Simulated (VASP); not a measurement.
# WS2 (P6_3/mmc) in VASP: further runs

WS2 is run at these levels: PBE+D3(BJ); tasks: relaxation of shape and atoms at fixed volume, single point.

All numbers are computed with VASP 6.6.1; they aren't measurements. Logs are shortened: lines on timing, memory, paths and dates and some standing lists are left out, and cuts for length are marked.

## (1) The cell of the first run

Symmetry: P6_3/mmc, No. 194, hexagonal system. The conventional cell has a = 3.106 Å, b = 3.106 Å, c = 11.767 Å, α = 90.00°, β = 90.00°, γ = 120.00°. W (site symmetry -6m2) has 6 S at 2.38 Å and 6 W at 3.11 Å within 3.2 Å. Within 3.3 Å of S (site symmetry 3m) lie 3 W at 2.38 Å and 10 S at 3.11 to 3.29 Å.

## (2) Relaxation of shape and atoms at fixed volume, PBE+D3(BJ) (16.39 Å³/atom)

INCAR

```
SYSTEM = WS2
  PREC = Accurate
  ENCUT = 600
  EDIFF = 1E-6
  ISMEAR = 0
  SIGMA = 0.02
  LREAL = .False.
  LASPH = .True.
  NELM = 80
  ALGO = Normal
  ISIF = 4
  LWAVE = .False.
  LCHARG = .False.
  GGA = PE
  IVDW = 12
  IBRION = 2
  NSW = 50
  EDIFFG = -0.01
```

KPOINTS

```
Automatic mesh
0
Gamma
  12 12 4
  0 0 0
```

POSCAR

```
WS2
1.0
    3.1061644782      0.0000000000      0.0000000000
   -1.5530822391      2.6900173464      0.0000000000
    0.0000000000      0.0000000000     11.7674044393
W S
2 4
Direct
    0.3333333333      0.6666666667      0.2500000000
    0.6666666667      0.3333333333      0.7500000000
    0.3333333333      0.6666666667      0.6174348552
    0.6666666667      0.3333333333      0.1174348552
    0.3333333333      0.6666666667      0.8825651448
    0.6666666667      0.3333333333      0.3825651448
```

Potentials or basis: VASP PAW PBE potentials, release 64 (W_sv, S).

On the command line:

```console
$ cat potpaw_PBE.64/W_sv/POTCAR potpaw_PBE.64/S/POTCAR > POTCAR
$ mpirun -np 1 vasp_std > vasp.out
```

OUTCAR:

```text
SYSTEM = WS2
   PREC = Accurate
   ENCUT = 600
   EDIFF = 1E-6
   ISMEAR = 0
   LREAL = .False.
   LASPH = .True.
   NELM = 80
   ISIF = 4
   GGA = PE
   IVDW = 12
   IBRION = 2
   NSW = 50
   EDIFFG = -0.01
 IVDW          = 12

 ion  position               nearest neighbor table
   1  0.333  0.667  0.250-   4 2.38   6 2.38   4 2.38   6 2.38   4 2.38   6 2.38
   2  0.667  0.333  0.750-   3 2.38   5 2.38   3 2.38   5 2.38   3 2.38   5 2.38
   3  0.333  0.667  0.617-   2 2.38   2 2.38   2 2.38
   4  0.667  0.333  0.117-   1 2.38   1 2.38   1 2.38
   5  0.333  0.667  0.883-   2 2.38   2 2.38   2 2.38
   6  0.667  0.333  0.383-   1 2.38   1 2.38   1 2.38

  LATTYP: Found a hexagonal cell.
 ALAT       =     3.1061644782
 C/A-ratio  =     3.7884035188

  Lattice vectors:

 A1 = (   3.1061644782,   0.0000000000,   0.0000000000)
 A2 = (  -1.5530822391,   2.6900173464,   0.0000000000)
 A3 = (   0.0000000000,   0.0000000000,  11.7674044393)

Analysis of symmetry for initial positions (statically):
=====================================================================
 Subroutine PRICEL returns:
 Original cell was already a primitive cell.

 Routine SETGRP: Setting up the symmetry group for a
 hexagonal supercell.

 Subroutine GETGRP returns: Found 24 space group operations
 (whereof 12 operations were pure point group operations)
 out of a pool of 24 trial point group operations.

The static configuration has the point symmetry D_3d.
 The point group associated with its full space group is D_6h.

Analysis of symmetry for dynamics (positions and initial velocities):
=====================================================================
 Subroutine PRICEL returns:
 Original cell was already a primitive cell.

 Routine SETGRP: Setting up the symmetry group for a
 hexagonal supercell.

 Subroutine GETGRP returns: Found 24 space group operations
 (whereof 12 operations were pure point group operations)
 out of a pool of 24 trial point group operations.

The dynamic configuration has the point symmetry D_3d.
 The point group associated with its full space group is D_6h.

 Subroutine INISYM returns: Found 24 space group operations
 (whereof 12 operations are pure point group operations),
 and found     1 'primitive' translations

----------------------------------------------------------------------------------------

                                     Primitive cell

  volume of cell :      98.3242

  direct lattice vectors                    reciprocal lattice vectors
     3.106164478  0.000000000  0.000000000     0.321940453  0.185872407  0.000000000
    -1.553082239  2.690017346  0.000000000     0.000000000  0.371744815  0.000000000
     0.000000000  0.000000000 11.767404439     0.000000000  0.000000000  0.084980507

  length of vectors
     3.106164478  3.106164478 11.767404439     0.371744815  0.371744815  0.084980507

  position of ions in fractional coordinates (direct lattice)
     0.333333333  0.666666667  0.250000000
     0.666666667  0.333333333  0.750000000
     0.333333333  0.666666667  0.617434855
     0.666666667  0.333333333  0.117434855
     0.333333333  0.666666667  0.882565145
     0.666666667  0.333333333  0.382565145

  ion indices of the primitive-cell ions
   primitive index   ion index
                 1           1
                 2           2
                 3           3
                 4           4
                 5           5
                 6           6

----------------------------------------------------------------------------------------

 KPOINTS: Automatic mesh

Automatic generation of k-mesh.
 Grid dimensions read from file:
 generate k-points for:   12   12    4

 Generating k-lattice:

  Cartesian coordinates                     Fractional coordinates (reciprocal lattice)
     0.026828371  0.015489367  0.000000000     0.083333333  0.000000000  0.000000000
     0.000000000  0.030978735  0.000000000     0.000000000  0.083333333  0.000000000
     0.000000000  0.000000000  0.021245127     0.000000000  0.000000000  0.250000000

  Length of vectors
     0.030978735  0.030978735  0.021245127

  Shift w.r.t. Gamma in fractional coordinates (k-lattice)
     0.000000000  0.000000000  0.000000000

 Subroutine IBZKPT returns following result:
 ===========================================

 Found     57 irreducible k-points:

 Following reciprocal coordinates:
            Coordinates               Weight
  0.000000  0.000000  0.000000      1.000000
  0.083333  0.000000  0.000000      6.000000
  0.166667  0.000000  0.000000      6.000000
  0.250000  0.000000  0.000000      6.000000
  0.333333  0.000000  0.000000      6.000000
  0.416667  0.000000  0.000000      6.000000
[... 16 lines left out ...]
  0.250000  0.000000  0.250000     12.000000
  0.333333  0.000000  0.250000     12.000000
 [... further k-points ...]
   k-points           NKPTS =     57   k-points in BZ     NKDIM =     57   number of bands    NBANDS=     31
   number of dos      NEDOS =    301   number of ions     NIONS =      6
   total plane-waves  NPLWV =  75264
   dimension x,y,z NGX =    28 NGY =   28 NGZ =   96
   dimension x,y,z NGXF=    56 NGYF=   56 NGZF=  192
   ions per type =               2   4
   NGX,Y,Z   is equivalent  to a cutoff of  14.99, 14.99, 13.56 a.u.
   NGXF,Y,Z  is equivalent  to a cutoff of  29.97, 29.97, 27.13 a.u.
 SYSTEM =  WS2
   PREC   = accura    normal or accurate (medium, high low for compatibility)
   ISTART =      0    job   : 0-new  1-cont  2-samecut
   ICHARG =      2    charge: 1-file 2-atom 10-const
   ISPIN  =      1    spin polarized calculation?
   LNONCOLLINEAR =      F non collinear calculations
   LSORBIT =      F    spin-orbit coupling
   LASPH  =      T    aspherical Exc in radial PAW
   ENCUT  =  600.0 eV  44.10 Ry    6.64 a.u.   6.20  6.20 23.50*2*pi/ulx,y,z
   NELM   =     80;   NELMIN=  2; NELMDL= -5     # of ELM steps
   EDIFF  = 0.1E-05   stopping-criterion for ELM
   LREAL  =      F    real-space projection
   EDIFFG = -.1E-01   stopping-criterion for IOM
   NSW    =     50    number of steps for IOM
   IBRION =      2    ionic relax: 0-MD 1-quasi-New 2-CG
   NFREE  =      1    steps in history (QN), initial steepest desc. (CG)
   ISIF   =      4    stress and relaxation
   ISYM   =      2    0-nonsym 1-usesym 2-fastsym
   POTIM  = 0.5000    time-step for ionic-motion
   TEBEG  =    0.0;   TEEND  =   0.0 temperature during run
   PSTRESS=    0.0 pullay stress
   NELECT =      52.0000    total number of electrons
   NUPDOWN=      -1.0000    fix difference up-down
   EMIN   =  10.00;   EMAX   =-10.00  energy-range for DOS
   EFERMI =   0.00;   METHOD = LEGACY
   ISMEAR =     0;   SIGMA  =   0.02  broadening in eV -4-tet -1-fermi 0-gaus
   EFERMI_NEDOS =   21; number of points for ismear=-14 and -15
   IALGO  =     38    algorithm
   IMIX   =      4    mixing-type and parameters
     AMIX     =   0.40;   BMIX     =  1.00
     AMIX_MAG =   1.60;   BMIX_MAG =  1.00
  volume/ion in A,a.u.               =      16.39       110.59
  Fermi-wavevector in a.u.,A,eV,Ry     =   1.323902  2.501812 23.847160  1.752717
  Thomas-Fermi vector in A             =   2.453476
   LORBIT       =      0    0 simple, 1 ext, 2 COOP (PROOUT), +10 PAW based schemes
   GGA     = PE    functional components
   LHFCALC =     F    Hartree Fock is set to
   AEXX    =    0.0000 exact exchange contribution
   IVDW    =    12    specifies the selected vdW correction
   LEPSILON=     F    determine dielectric tensor
   LRPA    =     F    only Hartree local field effects (RPA)
 conjugate gradient relaxation of ions
 non-spin polarized calculation
 Gauss-broadening in eV      SIGMA  =   0.02
  energy-cutoff  :      600.00
  volume of cell :       98.32
 maximum number of plane-waves:      3302
 NGX is ok and might be reduce to    28
   NGX = 13   NGY = 13   NGZ = 47

--------------------------------------- Ionic step        1  -------------------------------------------

 number of electron      52.0000002 magnetization

 Free energy of the ion-electron system (eV)
  ---------------------------------------------------
  ext. energy  EPLUGINS =         0.00000000
  ---------------------------------------------------
  free energy    TOTEN  =       -46.90235394 eV

  energy without entropy =      -46.90235394  energy(sigma->0) =      -46.90235394

------------------------ aborting loop because EDIFF is reached ----------------------------------------

 Edisp (eV)   -2.78841

 E8    (eV) :    -1.1729

  FORCE on cell =-STRESS in cart. coord.  units (eV):
  Direction    XX          YY          ZZ          XY          YZ          ZX
  --------------------------------------------------------------------------------------
  -------------------------------------------------------------------------------------
  Total       4.71376     4.71376     5.10282     0.00000    -0.00000     0.00000
  in kB      76.81005    76.81005    83.14967     0.00000    -0.00000     0.00000
  external pressure =       78.92 kB  Pullay stress =        0.00 kB
[... 157 lines left out ...]
  energy  without entropy=      -49.7246854602  energy(sigma->0) =      -49.72468546

--------------------------------------- Ionic step        5  -------------------------------------------

 number of electron      52.0000001 magnetization

 Free energy of the ion-electron system (eV)
  ---------------------------------------------------
  ext. energy  EPLUGINS =         0.00000000
  ---------------------------------------------------
  free energy    TOTEN  =       -46.93425415 eV

  energy without entropy =      -46.93425415  energy(sigma->0) =      -46.93425415

 E-fermi :   8.9832     XC(G=0): -11.4736

 val. band max:        8.6813447335   @ k =   0.0000   0.0000   0.0000
 cond. band min:       9.3428219325   @ k =   0.1667   0.1667   0.0000
 fundamental gap:      0.6614771990
 Fermi energy:         8.9831646113

 k-point     1 :       0.0000    0.0000    0.0000
  band No.  band energies     occupation
      1     -66.0511      2.00000
      2     -66.0510      2.00000
      3     -30.3392      2.00000
      4     -30.3391      2.00000
      5     -30.1253      2.00000
      6     -30.1253      2.00000
[... 805 lines left out ...]
     30      10.8733      0.00000
     31      11.5671      0.00000

 [... further k-points ...]

------------------------ aborting loop because EDIFF is reached ----------------------------------------

 Edisp (eV)   -2.79115

 E8    (eV) :    -1.1744

  FORCE on cell =-STRESS in cart. coord.  units (eV):
  Direction    XX          YY          ZZ          XY          YZ          ZX
  --------------------------------------------------------------------------------------
  -------------------------------------------------------------------------------------
  Total       2.63737     2.63737     2.67331     0.00000    -0.00000     0.00000
  in kB      42.97555    42.97555    43.56124     0.00000    -0.00000     0.00000
  external pressure =       43.17 kB  Pullay stress =        0.00 kB
[... 21 lines left out ...]
  FREE ENERGIE OF THE ION-ELECTRON SYSTEM (eV)
  ---------------------------------------------------
  free  energy   TOTEN  =       -49.7254086937 eV

  energy  without entropy=      -49.7254086937  energy(sigma->0) =      -49.72540869

 reached required accuracy - stopping structural energy minimisation
```

Wall time 5.2 min (1 thread of Intel Xeon 6975P-C (Granite Rapids), shared host); peak memory 0.38 GiB.

Results:

```
Free energy                  : -49.7254 eV
Energy gained by relaxing    : 5.8 meV/atom
Ionic steps                  : 5
Pressure after relaxing      : 4.3 GPa
Largest force after relaxing : 0.005 eV/Å
Band gap on the k mesh       : 0.66 eV (least direct gap 1.92 eV)
Dispersion energy per atom   : -0.465 eV
```

Forces in eV/Å, atoms in the order of the input:
```
W    0.000  0.000  0.000
W    0.000  0.000  0.000
S    0.000  0.000 -0.005
S    0.000  0.000 -0.005
S    0.000  0.000  0.005
S    0.000  0.000  0.005
```

The path:
```tsv
step	energy change (eV)	largest force (eV/Å)	pressure (GPa)	volume (Å³)
1	0.0000	0.5716	7.89	98.32
2	-0.0245	0.0892	4.58	98.32
3	-0.0258	0.0300	5.16	98.32
4	-0.0339	0.0130	4.56	98.32
5	-0.0346	0.0050	4.32	98.32
```

Final structure:
```xyz
6
Lattice="3.1203 0.0000 0.0000 -1.5601 2.7022 0.0000 0.0000 0.0000 11.6613" Properties=species:S:1:pos:R:3 pbc="T T T"
W     0.0000    1.8015    2.9153
W     1.5601    0.9007    8.7460
S     0.0000    1.8015    7.1683
S     1.5601    0.9007    1.3376
S     0.0000    1.8015   10.3236
S     1.5601    0.9007    4.4930
```

Caveat: spin-orbit coupling is left out, which moves the levels of the heavy elements. A k mesh can miss the band edges.

## (3) Relaxation of shape and atoms at fixed volume, PBE+D3(BJ) (15.86 Å³/atom)

This run uses another cell than the first one, of 15.86 Å³/atom.

INCAR

```
SYSTEM = WS2
ALGO = Normal
EDIFF = 1E-7
EDIFFG = -0.01
ENCUT = 600
GGA = PE
IBRION = 2
ISIF = 4
ISMEAR = 0
IVDW = 12
LASPH = .TRUE.
LCHARG = .FALSE.
LREAL = .FALSE.
LWAVE = .FALSE.
NELM = 100
NSW = 50
PREC = Accurate
SIGMA = 0.02
```

KPOINTS

```
k-points
0
G
  12 12 4
  0 0 0
```

POSCAR

```
WS2
1.0
    3.0863749037      0.0000000000      0.0000000000
   -1.5431874518      2.6728790722      0.0000000000
    0.0000000000      0.0000000000     11.5384044696
W S
2 4
Direct
    0.3333333333      0.6666666667      0.2500000000
    0.6666666667      0.3333333333      0.7500000000
    0.3333333333      0.6666666667      0.6146983098
    0.6666666667      0.3333333333      0.1146983098
    0.3333333333      0.6666666667      0.8853016902
    0.6666666667      0.3333333333      0.3853016902
```

Potentials or basis: VASP PAW PBE potentials, release 64 (W_sv, S).

On the command line:

```console
$ cat potpaw_PBE.64/W_sv/POTCAR potpaw_PBE.64/S/POTCAR > POTCAR
$ mpirun -np 1 vasp_std > vasp.out
```

Wall time 6.9 min (1 thread of Intel Xeon 6975P-C (Granite Rapids), shared host); peak memory 0.37 GiB.

Results (log left out):

* Free energy: -49.6099 eV
* Energy gained by relaxing: 5.6 meV/atom
* Ionic steps: 5
* Pressure after relaxing: 7.6 GPa
* Largest force after relaxing: 0.004 eV/Å
* Band gap on the k mesh: 0.53 eV (least direct gap 1.93 eV)
* Dispersion energy per atom: -0.482 eV

Forces on the atoms (eV/Å):
```
W    0.000  0.000  0.000
W    0.000  0.000  0.000
S    0.000  0.000 -0.004
S    0.000  0.000 -0.004
S    0.000  0.000  0.004
S    0.000  0.000  0.004
```

The path:
| step | energy change (eV) | largest force (eV/Å) | pressure (GPa) | volume (Å³) |
| --- | --- | --- | --- | --- |
| 1 | 0.0000 | 0.5930 | 11.09 | 95.19 |
| 2 | -0.0242 | 0.1250 | 7.50 | 95.19 |
| 3 | -0.0265 | 0.0339 | 8.28 | 95.19 |
| 4 | -0.0334 | 0.0112 | 7.75 | 95.19 |
| 5 | -0.0337 | 0.0035 | 7.60 | 95.19 |

Final structure:
```
CELL_PARAMETERS angstrom
3.09735 0.00000 0.00000
-1.54868 2.68239 0.00000
0.00000 0.00000 11.45675
ATOMIC_POSITIONS crystal
W 0.33333 0.66667 0.25000
W 0.66667 0.33333 0.75000
S 0.33333 0.66667 0.61209
S 0.66667 0.33333 0.11209
S 0.33333 0.66667 0.88791
S 0.66667 0.33333 0.38791
```

Levels at points of the mesh, in eV from the valence-band top:
```csv
k point,band 22,band 23,band 24,band 25,band 26,band 27,band 28,band 29,band 30,band 31
"(0.00, 0.00, 0.00)",-2.30,-2.30,-1.74,-1.08,0.00,2.02,2.02,2.16,2.16,2.18
"(0.50, 0.00, 0.00)",-3.03,-2.32,-2.17,-1.78,-1.78,2.32,2.35,2.41,2.92,2.99
"(0.00, 0.00, 0.50)",-2.38,-2.38,-2.38,-0.27,-0.27,2.10,2.10,2.10,2.10,2.34
"(0.50, 0.00, 0.50)",-3.36,-2.05,-2.05,-1.93,-1.93,2.35,2.35,2.73,2.73,3.32
```

Caveat: spin-orbit coupling is left out, which moves the levels of the heavy elements. A k mesh can miss the band edges.

## (4) Single point, PBE+D3(BJ) (15.34 Å³/atom)

This run uses another cell than the first one, of 15.34 Å³/atom.

INCAR

```
  ALGO = Normal
  EDIFF = 1E-6
  ENCUT = 520
  GGA = PE
  ISIF = 2
  ISMEAR = 0
  IVDW = 12
  LASPH = T
  LCHARG = F
  LREAL = F
  LWAVE = F
  NBANDS = 35
  NELM = 100
  PREC = Accurate
  SIGMA = 0.02
```

KPOINTS

```
k-points
0
Gamma
  12 12 4
```

POSCAR

```
WS2
1.0
    3.0712897900      0.0000000000      0.0000000000
   -1.5356448950      2.6598149805      0.0000000000
    0.0000000000      0.0000000000     11.2678958070
W S
2 4
Direct
    0.3333333333      0.6666666667      0.2500000000
    0.6666666667      0.3333333333      0.7500000000
    0.3333333333      0.6666666667      0.6095880128
    0.6666666667      0.3333333333      0.1095880128
    0.3333333333      0.6666666667      0.8904119872
    0.6666666667      0.3333333333      0.3904119872
```

On the command line:

```console
$ cat potpaw_PBE.64/W_sv/POTCAR potpaw_PBE.64/S/POTCAR > POTCAR
$ mpirun -np 1 vasp_std > vasp.out
```

It took 5.1 min on 1 thread of Intel Xeon 8259CL, shared host; peak memory 0.31 GiB.

It converged, with:

- Free energy: -49.4195 eV
- Pressure: 11.7 GPa
- Largest force: 0.008 eV/Å
- Band gap on the k mesh: 0.39 eV (least direct gap 1.72 eV)
- Dispersion energy per atom: -0.499 eV

Forces in eV/Å, atoms in the order of the input:
```
W    0.000  0.000  0.000
W    0.000  0.000  0.000
S    0.000  0.000 -0.008
S    0.000  0.000 -0.008
S    0.000  0.000  0.008
S    0.000  0.000  0.008
```

Stress tensor (GPa, compression positive):
```
11.71  0.00  0.00
 0.00 11.71  0.00
 0.00  0.00 11.79
```

Levels at points of the mesh, in eV from the valence-band top:
| k point | band 24 | band 25 | band 26 | band 27 | band 28 | band 29 |
| --- | --- | --- | --- | --- | --- | --- |
| (0.00, 0.00, 0.00) | -1.92 | -0.97 | 0.00 | 1.93 | 1.93 | 2.14 |
| (0.50, 0.00, 0.00) | -2.32 | -1.87 | -1.77 | 2.27 | 2.36 | 2.47 |
| (0.00, 0.00, 0.50) | -2.41 | -0.26 | -0.26 | 2.04 | 2.04 | 2.04 |
| (0.50, 0.00, 0.50) | -2.10 | -2.04 | -2.04 | 2.40 | 2.40 | 2.73 |

Caveat: the cell stands under pressure; spin-orbit coupling is left out, which moves the levels of the heavy elements. A k mesh can miss the band edges.

## (5) Overview

| task | cell | cutoff (eV) | gap on the mesh (eV) | pressure (GPa) | largest force (eV/Å) |
| --- | --- | --- | --- | --- | --- |
| relaxation of shape and atoms at fixed volume | relaxed from a = 3.106, b = 3.106, c = 11.767 Å, angles 90.0, 90.0, 120.0°, 6 atoms, atomic positions A | 600 | 0.66 | 4.3 | 0.01 |
| relaxation of shape and atoms at fixed volume | relaxed from a = 3.086, b = 3.086, c = 11.538 Å, angles 90.0, 90.0, 120.0°, 6 atoms, atomic positions B | 600 | 0.53 | 7.6 | - |
| single point | a = 3.071, b = 3.071, c = 11.268 Å, angles 90.0, 90.0, 120.0°, 6 atoms, atomic positions C | 520 | 0.39 | 11.7 | 0.01 |

Alike in all rows: level PBE+D3(BJ); potentials or basis VASP PAW PBE potentials, release 64 (W_sv, S); no spin polarisation; k mesh 12 × 12 × 4; smearing gaussian 0.02 eV.

Caveats: spin-orbit coupling is left out, which moves the levels of the heavy elements; the cell stands under pressure (at least some runs).

Absolute energies hang on the potentials; compare differences alone.
